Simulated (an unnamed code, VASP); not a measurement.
## One calculation of NiO, two programs

```
CELL_PARAMETERS angstrom
0.00000 2.08855 2.08855
2.08855 0.00000 2.08855
2.08855 2.08855 0.00000
ATOMIC_POSITIONS crystal
O 0.50000 0.50000 0.50000
Ni 0.00000 0.00000 0.00000
```

Alike in both runs: task single point; functional PBEsol; k mesh 9 × 9 × 9; occupations gaussian, width 0.02 eV; collinear spin; Hubbard terms Ni d U = 6.2 eV.

|  | VASP | unnamed code |
| --- | --- | --- |
| version | VASP 6.6.1 | unnamed code |
| potentials or method | VASP PAW PBE potentials, release 64 (O_h, Ni_sv_GW) | PAW, plane waves, scalar-relativistic |
| plane-wave cutoff (eV) | 1340 | 420 |
| valence electrons in the cell | 24 | 24 |

|  | VASP | unnamed code | unnamed code less VASP |
| --- | --- | --- | --- |
| gap on the k mesh at the Fermi level (eV) | 2.28 | 2.05 | -0.230 |
| pressure (GPa) | 1.1 | 3.4 | +2.32 |
| net moment per atom (μB) | 1.00 | 1.00 | 0.000 |
| size of the moment on the site where the two differ most (μB) | 0.14 | 0.22 | +0.071 |

VASP's potentials were made for PBE, not for PBEsol. Site moments also hang on the region over which each program counts them. The programs project onto different local orbitals, so the same U acts differently, and such runs can settle in different states.

How long it took:

|  | VASP | unnamed code |
| --- | --- | --- |
| wall time | not given | 1.8 s |
| run on | 1 core | 2 threads |
| processor | Intel Xeon Platinum 8488C (Sapphire Rapids) | Intel Xeon Platinum 8488C (Sapphire Rapids) |
| launch command | `mpirun -np 1 vasp_std > vasp.out` | `dft run input.yaml --threads 2 --pin off --max-ram 5120MiB --backend cpu --events-out ev --progress --plain --runs-dir out` |

Each run was timed once on a shared host, so it is rough. A time includes anything else that the run computed. The unnamed code was a development build.
